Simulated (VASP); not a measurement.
# Cs3Hg (Pm-3m) in VASP: single point with LDA

Aim: the single point of Cs3Hg with LDA.

All numbers are computed with VASP 6.6.1; they aren't measurements. Logs are shortened: lines on timing, memory, paths and dates and some standing lists are left out, and cuts for length are marked.

### 1 The cell of the first run

It takes space group Pm-3m (No. 221, cubic). Conventional cell: a = 5.971 Å, b = 5.971 Å, c = 5.971 Å, α = 90.00°, β = 90.00°, γ = 90.00°. Within 5.5 Å of Cs (site symmetry 4/mmm) lie 8 Cs at 4.22 Å and 4 Hg at 4.22 Å. Within 5.5 Å of Hg (site symmetry m-3m) lie 12 Cs at 4.22 Å.

### 2 Single point, LDA

INCAR

```
SYSTEM = Cs3Hg
PREC = Accurate
ENCUT = 500
EDIFF = 1E-6
ISMEAR = 1
SIGMA = 0.1
LREAL = .FALSE.
LASPH = .TRUE.
NELM = 120
ALGO = Normal
ISIF = 2
LWAVE = .FALSE.
LCHARG = .TRUE.
LELF = .TRUE.
LVHAR = .TRUE.
NBANDS = 28
GGA_COMPAT = .FALSE.
```

KPOINTS

```
regular mesh
0
G
  3 3 3
  0 0 0
```

POSCAR

```
Cs3Hg
1.0
    5.9710669044      0.0000000000      0.0000000000
    0.0000000000      5.9710669044      0.0000000000
    0.0000000000      0.0000000000      5.9710669044
Cs Hg
3 1
Direct
    0.0000000000      0.5000000000      0.5000000000
    0.5000000000      0.0000000000      0.5000000000
    0.5000000000      0.5000000000      0.0000000000
    0.0000000000      0.0000000000      0.0000000000
```

Potentials or basis: VASP PAW LDA potentials, release 64 (Cs_sv, Hg).

Command:

```console
> cat potpaw_LDA.64/Cs_sv/POTCAR potpaw_LDA.64/Hg/POTCAR > POTCAR
> mpirun -np 1 vasp_std > vasp.out
```

OUTCAR:

```text
SYSTEM = Cs3Hg
   PREC = Accurate
   ENCUT = 500
   EDIFF = 1E-6
   ISMEAR = 1
   LREAL = .FALSE.
   LASPH = .TRUE.
   NELM = 120
   ISIF = 2

 ion  position               nearest neighbor table
   1  0.000  0.500  0.500-
   2  0.500  0.000  0.500-
   3  0.500  0.500  0.000-
   4  0.000  0.000  0.000-

  LATTYP: Found a simple cubic cell.
 ALAT       =     5.9710669044

  Lattice vectors:

 A1 = (   5.9710669044,   0.0000000000,   0.0000000000)
 A2 = (   0.0000000000,   5.9710669044,   0.0000000000)
 A3 = (   0.0000000000,   0.0000000000,   5.9710669044)

Analysis of symmetry for initial positions (statically):
=====================================================================
 Subroutine PRICEL returns:
 Original cell was already a primitive cell.

 Routine SETGRP: Setting up the symmetry group for a
 simple cubic supercell.

 Subroutine GETGRP returns: Found 48 space group operations
 (whereof 48 operations were pure point group operations)
 out of a pool of 48 trial point group operations.

The static configuration has the point symmetry O_h .

Analysis of symmetry for dynamics (positions and initial velocities):
=====================================================================
 Subroutine PRICEL returns:
 Original cell was already a primitive cell.

 Routine SETGRP: Setting up the symmetry group for a
 simple cubic supercell.

 Subroutine GETGRP returns: Found 48 space group operations
 (whereof 48 operations were pure point group operations)
 out of a pool of 48 trial point group operations.

The dynamic configuration has the point symmetry O_h .

 Subroutine INISYM returns: Found 48 space group operations
 (whereof 48 operations are pure point group operations),
 and found     1 'primitive' translations

----------------------------------------------------------------------------------------

                                     Primitive cell

  volume of cell :     212.8903

  direct lattice vectors                    reciprocal lattice vectors
     5.971066904  0.000000000  0.000000000     0.167474258  0.000000000  0.000000000
     0.000000000  5.971066904  0.000000000     0.000000000  0.167474258  0.000000000
     0.000000000  0.000000000  5.971066904     0.000000000  0.000000000  0.167474258

  length of vectors
     5.971066904  5.971066904  5.971066904     0.167474258  0.167474258  0.167474258

  position of ions in fractional coordinates (direct lattice)
     0.000000000  0.500000000  0.500000000
     0.500000000  0.000000000  0.500000000
     0.500000000  0.500000000  0.000000000
     0.000000000  0.000000000  0.000000000

  ion indices of the primitive-cell ions
   primitive index   ion index
                 1           1
                 2           2
                 3           3
                 4           4

----------------------------------------------------------------------------------------

 KPOINTS: regular mesh

Automatic generation of k-mesh.
 Grid dimensions read from file:
 generate k-points for:    3    3    3

 Generating k-lattice:

  Cartesian coordinates                     Fractional coordinates (reciprocal lattice)
     0.055824753  0.000000000  0.000000000     0.333333333  0.000000000  0.000000000
     0.000000000  0.055824753  0.000000000     0.000000000  0.333333333  0.000000000
     0.000000000  0.000000000  0.055824753     0.000000000  0.000000000  0.333333333

  Length of vectors
     0.055824753  0.055824753  0.055824753

  Shift w.r.t. Gamma in fractional coordinates (k-lattice)
     0.000000000  0.000000000  0.000000000

 Subroutine IBZKPT returns following result:
 ===========================================

 Found      4 irreducible k-points:

 Following reciprocal coordinates:
            Coordinates               Weight
  0.000000  0.000000  0.000000      1.000000
  0.333333  0.000000  0.000000      6.000000
  0.333333  0.333333  0.000000     12.000000
  0.333333  0.333333  0.333333      8.000000
   k-points           NKPTS =      4   k-points in BZ     NKDIM =      4   number of bands    NBANDS=     28
   number of dos      NEDOS =    301   number of ions     NIONS =      4
   total plane-waves  NPLWV = 110592
   dimension x,y,z NGX =    48 NGY =   48 NGZ =   48
   dimension x,y,z NGXF=    96 NGYF=   96 NGZF=   96
   ions per type =               3   1
   NGX,Y,Z   is equivalent  to a cutoff of  13.36, 13.36, 13.36 a.u.
   NGXF,Y,Z  is equivalent  to a cutoff of  26.73, 26.73, 26.73 a.u.
 SYSTEM =  Cs3Hg
   PREC   = accura    normal or accurate (medium, high low for compatibility)
   ISTART =      0    job   : 0-new  1-cont  2-samecut
   ICHARG =      2    charge: 1-file 2-atom 10-const
   ISPIN  =      1    spin polarized calculation?
   LNONCOLLINEAR =      F non collinear calculations
   LSORBIT =      F    spin-orbit coupling
   LASPH  =      T    aspherical Exc in radial PAW
   ENCUT  =  500.0 eV  36.75 Ry    6.06 a.u.  10.89 10.89 10.89*2*pi/ulx,y,z
   NELM   =    120;   NELMIN=  2; NELMDL= -5     # of ELM steps
   EDIFF  = 0.1E-05   stopping-criterion for ELM
   LREAL  =      F    real-space projection
   EDIFFG = 0.1E-04   stopping-criterion for IOM
   NSW    =      0    number of steps for IOM
   IBRION =     -1    ionic relax: 0-MD 1-quasi-New 2-CG
   NFREE  =      0    steps in history (QN), initial steepest desc. (CG)
   ISIF   =      2    stress and relaxation
   ISYM   =      2    0-nonsym 1-usesym 2-fastsym
   POTIM  = 0.5000    time-step for ionic-motion
   TEBEG  =    0.0;   TEEND  =   0.0 temperature during run
   PSTRESS=    0.0 pullay stress
   NELECT =      39.0000    total number of electrons
   NUPDOWN=      -1.0000    fix difference up-down
   EMIN   =  10.00;   EMAX   =-10.00  energy-range for DOS
   EFERMI =   0.00;   METHOD = LEGACY
   ISMEAR =     1;   SIGMA  =   0.10  broadening in eV -4-tet -1-fermi 0-gaus
   EFERMI_NEDOS =   21; number of points for ismear=-14 and -15
   IALGO  =     38    algorithm
   IMIX   =      4    mixing-type and parameters
     AMIX     =   0.40;   BMIX     =  1.00
     AMIX_MAG =   1.60;   BMIX_MAG =  1.00
  volume/ion in A,a.u.               =      53.22       359.16
  Fermi-wavevector in a.u.,A,eV,Ry     =   0.929775  1.757020 11.761980  0.864481
  Thomas-Fermi vector in A             =   2.056093
   LORBIT       =      0    0 simple, 1 ext, 2 COOP (PROOUT), +10 PAW based schemes
   GGA     = CA    functional components
   LHFCALC =     F    Hartree Fock is set to
   AEXX    =    0.0000 exact exchange contribution
   IVDW    =     0    specifies the selected vdW correction
   LEPSILON=     F    determine dielectric tensor
   LRPA    =     F    only Hartree local field effects (RPA)
 non-spin polarized calculation
 Methfessel and Paxton  Order N= 1 SIGMA  =   0.10
  energy-cutoff  :      500.00
  volume of cell :      212.89
 maximum number of plane-waves:      5449
 NGX is ok and might be reduce to    48

 number of electron      38.9999993 magnetization

 Free energy of the ion-electron system (eV)
  ---------------------------------------------------
  ext. energy  EPLUGINS =         0.00000000
  ---------------------------------------------------
  free energy    TOTEN  =        -4.03744685 eV

  energy without entropy =       -4.02465457  energy(sigma->0) =       -4.03318275

 E-fermi :   2.0929     XC(G=0):  -7.8058

 val. band max:        2.0711123853   @ k =   0.3333   0.3333   0.0000
 cond. band min:       2.5411192141   @ k =   0.3333   0.3333   0.0000
 fundamental gap:      0.4700068288
 Fermi energy:         2.0929314426

 k-point     1 :       0.0000    0.0000    0.0000
  band No.  band energies     occupation
      1     -21.4733      2.00000
      2     -21.3083      2.00000
      3     -21.3083      2.00000
      4      -8.7158      2.00000
      5      -8.7158      2.00000
      6      -8.7158      2.00000
[... 20 lines left out ...]
     27       3.7862     -0.00000
     28       4.2775      0.00000

 k-point     2 :       0.3333    0.0000    0.0000
  band No.  band energies     occupation
      1     -21.4387      2.00000
      2     -21.3434      2.00000
      3     -21.3078      2.00000
      4      -8.6134      2.00000
      5      -8.6134      2.00000
      6      -8.5481      2.00000
[... 20 lines left out ...]
     27       4.4627      0.00000
     28       5.3485      0.00000

 k-point     3 :       0.3333    0.3333    0.0000
  band No.  band energies     occupation
      1     -21.4097      2.00000
      2     -21.3493      2.00000
      3     -21.3302      2.00000
      4      -8.7207      2.00000
      5      -8.4958      2.00000
      6      -8.4926      2.00000
[... 20 lines left out ...]
     27       5.0047      0.00000
     28       5.5656      0.00000

 k-point     4 :       0.3333    0.3333    0.3333
  band No.  band energies     occupation
      1     -21.3903      2.00000
      2     -21.3487      2.00000
      3     -21.3487      2.00000
      4      -8.9381      2.00000
      5      -8.5206      2.00000
      6      -8.5062      2.00000
[... 20 lines left out ...]
     27       4.6542      0.00000
     28       5.2313      0.00000

------------------------ aborting loop because EDIFF is reached ----------------------------------------

  FORCE on cell =-STRESS in cart. coord.  units (eV):
  Direction    XX          YY          ZZ          XY          YZ          ZX
  --------------------------------------------------------------------------------------
  -------------------------------------------------------------------------------------
  Total       -0.0277477     -0.0277477     -0.0277477      0.0000000     -0.0000000      0.0000000
  in kB       -0.2088250     -0.2088250     -0.2088250      0.0000000     -0.0000000      0.0000000
  external PRESSURE =      -0.2088250 kB  Pullay stress =       0.0000000 kB

 VOLUME and BASIS-vectors are now :
 -----------------------------------------------------------------------------
  energy-cutoff  :      500.00
  volume of cell :      212.89
      direct lattice vectors                 reciprocal lattice vectors
     5.971066904  0.000000000  0.000000000     0.167474258  0.000000000  0.000000000
     0.000000000  5.971066904  0.000000000     0.000000000  0.167474258  0.000000000
     0.000000000  0.000000000  5.971066904     0.000000000  0.000000000  0.167474258

 POSITION                                       TOTAL-FORCE (eV/Angst)
 -----------------------------------------------------------------------------------
      0.00000      2.98553      2.98553         0.000000      0.000000      0.000000
      2.98553      0.00000      2.98553         0.000000      0.000000      0.000000
      2.98553      2.98553      0.00000         0.000000      0.000000      0.000000
      0.00000      0.00000      0.00000         0.000000      0.000000      0.000000
 -----------------------------------------------------------------------------------
    total drift:                                0.000000     -0.000000     -0.000000

  FREE ENERGIE OF THE ION-ELECTRON SYSTEM (eV)
  ---------------------------------------------------
  free  energy   TOTEN  =        -4.0374468475 eV

  energy  without entropy=       -4.0246545671  energy(sigma->0) =       -4.03318275
```

It used 17 s of CPU time on 1 thread of Intel(R) Xeon(R) Processor (Emerald Rapids), on a shared host.

Results:

* Free energy: -4.0374 eV
* Pressure: 0.0 GPa
* Band gap on the k mesh: zero (an odd number of electrons rules out a gap without spin polarisation)

Caveat: spin-orbit coupling is left out, which moves the levels of the heavy elements.

The gap in the log of VASP goes by the Fermi energy; the results here count the filled bands.